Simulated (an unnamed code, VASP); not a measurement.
YbOs3 in VASP and in the unnamed code

```
Yb Os
1.0
     3.96290    0.00000    0.00000
     0.00000    3.96290    0.00000
     0.00000    0.00000    3.96290
Yb Os
1 3
Cartesian
  0.0000 0.0000 0.0000
  0.0000 1.9815 1.9815
  1.9815 1.9815 0.0000
  1.9815 0.0000 1.9815
```

Alike in both runs: task single point; functional PBEsol; k mesh 12 × 12 × 12; occupations gaussian, width 0.05 eV; no spin polarisation.

```csv
,VASP,unnamed code
version,VASP 6.6.1,unnamed code
potentials or method,"VASP PAW PBE potentials, release 64 (Yb, Os)","scalar-relativistic, plane waves, PAW"
plane-wave cutoff (eV),520,420
valence electrons in the cell,48,72
```

```csv
,VASP,unnamed code,unnamed code less VASP
pressure (GPa),0.6,0.1,-0.54
```

VASP's potentials were made for PBE, not for PBEsol. VASP's potentials hold 48 valence electrons a cell and the unnamed code's 72, so a difference there can come from the potentials and not from the codes.

Neither program's run includes spin-orbit coupling.

How long it took:

- unnamed code: 8.2 s of wall time on 4 threads (processor not recorded), started by `dft run input.yaml --threads 4 --pin off --max-ram 4096MiB --backend cpu --events-out ev --progress --plain --runs-dir out`.

Each run was timed once on a host shared with other jobs, which can slow it. A time includes anything else that the run computed. The unnamed code was a development build.
